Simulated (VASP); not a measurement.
# Ga2SiS in VASP: further runs, part 3 of 3

VASP 6.6.1. The steps go on from the part before.

**4. Relaxation of cell and atoms, PBE**

This run uses another cell than the first one, of 21.35 Å³/atom.

Contents of INCAR:

```
SYSTEM = Ga2SiS
PREC = Accurate
ENCUT = 500
EDIFF = 1E-7
ISMEAR = 0
SIGMA = 0.15
LREAL = .FALSE.
LASPH = .TRUE.
NELM = 120
ALGO = Normal
ISIF = 3
LWAVE = .FALSE.
LCHARG = .FALSE.
GGA = PE
IBRION = 2
NSW = 36
EDIFFG = -0.08
GGA_COMPAT = .FALSE.
NELMIN = 4
```

Contents of KPOINTS:

```
regular mesh
0
G
  4 4 3
  0 0 0
```

Contents of POSCAR:

```
Ga2SiS
1.0
    3.7418826600      0.0000000000      0.0000000000
    0.0000000000      3.7418826600      0.0000000000
    0.0000000000      0.0000000000      6.1005085100
Ga Si S
2 1 1
Direct
    0.0000000000      0.0000000000      0.5000000000
    0.5000000000      0.5000000000      0.5000000000
    0.0000000000      0.0000000000      0.0000000000
    0.5000000000      0.5000000000      0.0000000000
```

Potentials or basis: VASP PAW PBE potentials, release 64 (Ga_d, Si, S).

Started as:

```sh
$ cat potpaw_PBE.64/Ga_d/POTCAR potpaw_PBE.64/Si/POTCAR potpaw_PBE.64/S/POTCAR > POTCAR
$ mpirun -np 1 vasp_std > vasp.out
```

OUTCAR:

```text
SYSTEM = Ga2SiS
   PREC = Accurate
   ENCUT = 500
   EDIFF = 1E-7
   ISMEAR = 0
   LREAL = .FALSE.
   LASPH = .TRUE.
   NELM = 120
   ISIF = 3
   GGA = PE
   IBRION = 2
   NSW = 36
   EDIFFG = -0.08
   NELMIN = 4

 ion  position               nearest neighbor table
   1  0.000  0.000  0.500-   2 2.65   2 2.65   2 2.65   2 2.65
   2  0.500  0.500  0.500-   1 2.65   1 2.65   1 2.65   1 2.65
   3  0.000  0.000  0.000-   4 2.65   4 2.65   4 2.65   4 2.65
   4  0.500  0.500  0.000-   3 2.65   3 2.65   3 2.65   3 2.65

  LATTYP: Found a simple tetragonal cell.
 ALAT       =     3.7418826600
 C/A-ratio  =     1.6303313236

  Lattice vectors:

 A1 = (   3.7418826600,   0.0000000000,   0.0000000000)
 A2 = (   0.0000000000,   3.7418826600,   0.0000000000)
 A3 = (   0.0000000000,   0.0000000000,   6.1005085100)

Analysis of symmetry for initial positions (statically):
=====================================================================
 Subroutine PRICEL returns:
 Original cell was already a primitive cell.

 Routine SETGRP: Setting up the symmetry group for a
 simple tetragonal supercell.

 Subroutine GETGRP returns: Found 16 space group operations
 (whereof 16 operations were pure point group operations)
 out of a pool of 16 trial point group operations.

The static configuration has the point symmetry D_4h.

Analysis of symmetry for dynamics (positions and initial velocities):
=====================================================================
 Subroutine PRICEL returns:
 Original cell was already a primitive cell.

 Routine SETGRP: Setting up the symmetry group for a
 simple tetragonal supercell.

 Subroutine GETGRP returns: Found 16 space group operations
 (whereof 16 operations were pure point group operations)
 out of a pool of 16 trial point group operations.

The dynamic configuration has the point symmetry D_4h.

 Subroutine INISYM returns: Found 16 space group operations
 (whereof 16 operations are pure point group operations),
 and found     1 'primitive' translations

----------------------------------------------------------------------------------------

                                     Primitive cell

  volume of cell :      85.4174

  direct lattice vectors                    reciprocal lattice vectors
     3.741882660  0.000000000  0.000000000     0.267245152  0.000000000  0.000000000
     0.000000000  3.741882660  0.000000000     0.000000000  0.267245152  0.000000000
     0.000000000  0.000000000  6.100508510     0.000000000  0.000000000  0.163920761

  length of vectors
     3.741882660  3.741882660  6.100508510     0.267245152  0.267245152  0.163920761

  position of ions in fractional coordinates (direct lattice)
     0.000000000  0.000000000  0.500000000
     0.500000000  0.500000000  0.500000000
     0.000000000  0.000000000  0.000000000
     0.500000000  0.500000000  0.000000000

  ion indices of the primitive-cell ions
   primitive index   ion index
                 1           1
                 2           2
                 3           3
                 4           4

----------------------------------------------------------------------------------------

 KPOINTS: regular mesh

Automatic generation of k-mesh.
 Grid dimensions read from file:
 generate k-points for:    4    4    3

 Generating k-lattice:

  Cartesian coordinates                     Fractional coordinates (reciprocal lattice)
     0.066811288  0.000000000  0.000000000     0.250000000  0.000000000  0.000000000
     0.000000000  0.066811288  0.000000000     0.000000000  0.250000000  0.000000000
     0.000000000  0.000000000  0.054640254     0.000000000  0.000000000  0.333333333

  Length of vectors
     0.066811288  0.066811288  0.054640254

  Shift w.r.t. Gamma in fractional coordinates (k-lattice)
     0.000000000  0.000000000  0.000000000

 Subroutine IBZKPT returns following result:
 ===========================================

 Found     12 irreducible k-points:

 Following reciprocal coordinates:
            Coordinates               Weight
  0.000000  0.000000  0.000000      1.000000
  0.250000  0.000000  0.000000      4.000000
  0.500000  0.000000  0.000000      2.000000
  0.250000  0.250000  0.000000      4.000000
  0.500000  0.250000  0.000000      4.000000
  0.500000  0.500000  0.000000      1.000000
  0.000000  0.000000  0.333333      2.000000
  0.250000  0.000000  0.333333      8.000000
  0.500000  0.000000  0.333333      4.000000
  0.250000  0.250000  0.333333      8.000000
  0.500000  0.250000  0.333333      8.000000
  0.500000  0.500000  0.333333      2.000000
   k-points           NKPTS =     12   k-points in BZ     NKDIM =     12   number of bands    NBANDS=     22
   number of dos      NEDOS =    301   number of ions     NIONS =      4
   total plane-waves  NPLWV =  37632
   dimension x,y,z NGX =    28 NGY =   28 NGZ =   48
   dimension x,y,z NGXF=    56 NGYF=   56 NGZF=   96
   ions per type =               2   1   1
   NGX,Y,Z   is equivalent  to a cutoff of  12.44, 12.44, 13.08 a.u.
   NGXF,Y,Z  is equivalent  to a cutoff of  24.88, 24.88, 26.16 a.u.
 SYSTEM =  Ga2SiS
   PREC   = accura    normal or accurate (medium, high low for compatibility)
   ISTART =      0    job   : 0-new  1-cont  2-samecut
   ICHARG =      2    charge: 1-file 2-atom 10-const
   ISPIN  =      1    spin polarized calculation?
   LNONCOLLINEAR =      F non collinear calculations
   LSORBIT =      F    spin-orbit coupling
   LASPH  =      T    aspherical Exc in radial PAW
   ENCUT  =  500.0 eV  36.75 Ry    6.06 a.u.   6.82  6.82 11.12*2*pi/ulx,y,z
   NELM   =    120;   NELMIN=  4; NELMDL= -5     # of ELM steps
   EDIFF  = 0.1E-06   stopping-criterion for ELM
   LREAL  =      F    real-space projection
   EDIFFG = -.8E-01   stopping-criterion for IOM
   NSW    =     36    number of steps for IOM
   IBRION =      2    ionic relax: 0-MD 1-quasi-New 2-CG
   NFREE  =      1    steps in history (QN), initial steepest desc. (CG)
   ISIF   =      3    stress and relaxation
   ISYM   =      2    0-nonsym 1-usesym 2-fastsym
   POTIM  = 0.5000    time-step for ionic-motion
   TEBEG  =    0.0;   TEEND  =   0.0 temperature during run
   PSTRESS=    0.0 pullay stress
   NELECT =      36.0000    total number of electrons
   NUPDOWN=      -1.0000    fix difference up-down
   EMIN   =  10.00;   EMAX   =-10.00  energy-range for DOS
   EFERMI =   0.00;   METHOD = LEGACY
   ISMEAR =     0;   SIGMA  =   0.15  broadening in eV -4-tet -1-fermi 0-gaus
   EFERMI_NEDOS =   21; number of points for ismear=-14 and -15
   IALGO  =     38    algorithm
   IMIX   =      4    mixing-type and parameters
     AMIX     =   0.40;   BMIX     =  1.00
     AMIX_MAG =   1.60;   BMIX_MAG =  1.00
  volume/ion in A,a.u.               =      21.35       144.11
  Fermi-wavevector in a.u.,A,eV,Ry     =   1.227421  2.319489 20.498024  1.506562
  Thomas-Fermi vector in A             =   2.362385
   LORBIT       =      0    0 simple, 1 ext, 2 COOP (PROOUT), +10 PAW based schemes
   GGA     = PE    functional components
   LHFCALC =     F    Hartree Fock is set to
   AEXX    =    0.0000 exact exchange contribution
   IVDW    =     0    specifies the selected vdW correction
   LEPSILON=     F    determine dielectric tensor
   LRPA    =     F    only Hartree local field effects (RPA)
 conjugate gradient relaxation of ions
 non-spin polarized calculation
 Gauss-broadening in eV      SIGMA  =   0.15
  energy-cutoff  :      500.00
  volume of cell :       85.42
 maximum number of plane-waves:      2220
 NGX is ok and might be reduce to    28

--------------------------------------- Ionic step        1  -------------------------------------------

 number of electron      36.0000028 magnetization

 Free energy of the ion-electron system (eV)
  ---------------------------------------------------
  ext. energy  EPLUGINS =         0.00000000
  ---------------------------------------------------
  free energy    TOTEN  =       -14.68941498 eV

  energy without entropy =      -14.66317301  energy(sigma->0) =      -14.67629399

 E-fermi :   4.9720     XC(G=0):  -9.8894

 val. band max:        4.8546504315   @ k =   0.5000   0.2500   0.3333
 cond. band min:       5.0028313108   @ k =   0.5000   0.2500   0.0000
 fundamental gap:      0.1481808793
 Fermi energy:         4.9719631315

 k-point     1 :       0.0000    0.0000    0.0000
  band No.  band energies     occupation
      1     -10.4573      2.00000
      2     -10.3097      2.00000
      3     -10.3003      2.00000
      4     -10.1609      2.00000
      5     -10.1609      2.00000
      6      -9.9663      2.00000
[... 514 lines left out ...]
  energy  without entropy=      -15.2671611690  energy(sigma->0) =      -15.27639577

--------------------------------------- Ionic step        7  -------------------------------------------

 number of electron      35.9999998 magnetization

 Free energy of the ion-electron system (eV)
  ---------------------------------------------------
  ext. energy  EPLUGINS =         0.00000000
  ---------------------------------------------------
  free energy    TOTEN  =       -15.29507658 eV

  energy without entropy =      -15.27869089  energy(sigma->0) =      -15.28688374

 E-fermi :   6.4863     XC(G=0): -10.6038

 val. band max:        6.4048684469   @ k =   0.5000   0.2500   0.3333
 cond. band min:       6.5783354977   @ k =   0.5000   0.0000   0.0000
 fundamental gap:      0.1734670508
 Fermi energy:         6.4862863732

 k-point     1 :       0.0000    0.0000    0.0000
  band No.  band energies     occupation
      1      -8.9883      2.00000
      2      -8.9259      2.00000
      3      -8.8437      2.00000
      4      -8.6695      2.00000
      5      -8.6695      2.00000
      6      -8.5574      2.00000
[... 320 lines left out ...]
  FREE ENERGIE OF THE ION-ELECTRON SYSTEM (eV)
  ---------------------------------------------------
  free  energy   TOTEN  =       -15.2950765774 eV

  energy  without entropy=      -15.2786908933  energy(sigma->0) =      -15.28688374

 reached required accuracy - stopping structural energy minimisation
```

OSZICAR:

```text
N       E                     dE             d eps       ncg     rms          rms(c)
DAV:   1     0.235246616643E+03    0.23525E+03   -0.17491E+04   528   0.228E+03
DAV:   2     0.105296886854E+02   -0.22472E+03   -0.22069E+03   596   0.481E+02
DAV:   3    -0.138489444976E+02   -0.24379E+02   -0.23827E+02   626   0.124E+02
[... 80 lines left out ...]
DAV:   7    -0.152950758818E+02    0.26980E-05   -0.31146E-05   664   0.113E-01    0.813E-03
DAV:   8    -0.152950765037E+02   -0.62195E-06   -0.71579E-06   698   0.243E-02    0.535E-03
DAV:   9    -0.152950768128E+02   -0.30908E-06   -0.73482E-07   580   0.230E-02    0.176E-03
DAV:  10    -0.152950765881E+02    0.22474E-06   -0.29925E-07   454   0.120E-02    0.646E-04
DAV:  11    -0.152950765774E+02    0.10674E-07   -0.81936E-08   278   0.303E-03
   7 F= -.15295077E+02 E0= -.15286884E+02  d E =-.944621E-02
```

CONTCAR:

```text
Ga2SiS
   1.00000000000000
     3.7247403431698487    0.0000000000000000    0.0000000000000000
     0.0000000000000000    3.7247403431698487    0.0000000000000000
     0.0000000000000000   -0.0000000000000000    5.2983059932752186
  Ga              Si              S
     2     1     1
Direct
     0.0000000000000000    1.0000000000000000    0.5000000000000000
     0.5000000000000000    0.5000000000000000    0.5000000000000000
     0.0000000000000000    1.0000000000000000    0.0000000000000000
     0.5000000000000000    0.5000000000000000    0.0000000000000000

  0.00000000E+00  0.00000000E+00  0.00000000E+00
  0.00000000E+00  0.00000000E+00  0.00000000E+00
  0.00000000E+00  0.00000000E+00  0.00000000E+00
  0.00000000E+00  0.00000000E+00  0.00000000E+00
```

Run time: 1.9 min. Hardware: 1 thread of Intel Xeon 8481C, shared host; peak memory 0.2 GiB.

Results:

```
Free energy                           : -15.2951 eV
Relaxed volume                        : 18.38 Å³/atom
Relaxed cell                          : a = 3.725 Å, b = 3.725 Å, c = 5.298 Å, α = 90.00°, β = 90.00°, γ = 90.00°
Space group after relaxing (to 0.1 Å) : P4/mmm (No. 123)
Energy gained by relaxing             : 151.4 meV/atom
Ionic steps                           : 7
Pressure after relaxing               : -0.3 GPa
Band gap on the k mesh                : zero (bands 18 and 19 overlap by 3.40 eV)
```

Step by step:
```tsv
step	energy change (eV)	largest force (eV/Å)	pressure (GPa)	volume (Å³)
1	0.0000	0.0000	-5.82	85.42
2	-0.4427	0.0000	-1.98	76.09
3	-0.5462	0.0000	1.73	71.38
4	-0.5485	0.0000	2.48	70.61
5	-0.5898	0.0000	1.54	71.56
6	-0.5962	0.0000	1.77	71.33
7	-0.6057	0.0000	-0.34	73.51
```

Final structure:
```
Ga Si S
1.0
     3.72474    0.00000    0.00000
     0.00000    3.72474    0.00000
     0.00000    0.00000    5.29831
Ga Si S
2 1 1
Direct
  0.00000 0.00000 0.50000
  0.50000 0.50000 0.50000
  0.00000 0.00000 0.00000
  0.50000 0.50000 0.00000
```

Caveat: the k points lie up to 0.42 Å⁻¹ apart in the final cell, too coarse for converged energies and pressures of a metal.

**5. Overview**

| task | cell | gap on the mesh (eV) | pressure (GPa) |
| --- | --- | --- | --- |
| single point | a = 4.992, b = 4.992, c = 3.402 Å, angles 90.0, 90.0, 89.8°, 4 atoms, atomic positions A | none | -0.1 |
| single point | a = 4.979, b = 4.979, c = 3.420 Å, 4 atoms, atomic positions A | none | 0.3 |
| relaxation of cell and atoms | relaxed from a = 3.742, b = 3.742, c = 6.101 Å, 4 atoms, atomic positions B | none | -0.3 |

Alike in all rows: level PBE; potentials or basis VASP PAW PBE potentials, release 64 (Ga_d, Si, S); no spin polarisation; k mesh 4 × 4 × 3; cutoff (eV) 500; smearing gaussian 0.15 eV.

Caveats: all runs use coarse meshes.

Total energies depend on the potentials used, so only differences within one code and one set of settings carry meaning.

The gap in the log of VASP goes by the Fermi energy; the results here count the filled bands.